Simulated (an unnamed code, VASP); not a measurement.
## Two plane-wave programs on CdI

```xyz
4
Lattice="4.5143 0.0000 0.0000 -2.2571 3.9095 0.0000 0.0000 0.0000 9.7668" Properties=species:S:1:pos:R:3 pbc="T T T"
Cd    0.0000    2.6063    0.2880
Cd    2.2571    1.3032    5.1713
I     0.0000    2.6063    3.3746
I     2.2571    1.3032    8.2580
```

Alike in both runs: functional PBE; k mesh 12 × 12 × 6; occupations gaussian, width 0.1 eV; no spin polarisation.

The unnamed code relaxed the structure, and its values are those at the end. VASP's run is a single point on that final structure, the one shown.

```csv
,VASP,unnamed code
version,VASP 6.6.1,unnamed code
potentials or method,"VASP PAW PBE potentials, release 64 (Cd, I), cutoff 520 eV","scalar-relativistic, plane waves, PAW"
valence electrons in the cell,38,74
```

|  | VASP | unnamed code | unnamed code less VASP |
| --- | --- | --- | --- |
| gap on the k mesh at the Fermi level (eV) | none | none | - |
| pressure (GPa) | 0.0 | 0.0 | -0.05 |

A gap of «none» marks a metal or a gap that the smearing closes. VASP's potentials hold 38 valence electrons a cell and the unnamed code's 74, so a difference there can come from the potentials and not from the codes.

Neither program's run includes spin-orbit coupling.

How long it took:

- unnamed code: 19 min of wall time on 1 thread of an Arm Neoverse V1, started by `dft run input.yaml --threads 1 --pin off --max-ram 2560MiB --backend cpu --events-out ev --progress --plain --runs-dir out`.

Each time is that of a single run on a host shared with other jobs, which can slow it. The unnamed code's time covers its whole relaxation, of 18 steps. The unnamed code was a development build. These times show the scale of the cost.
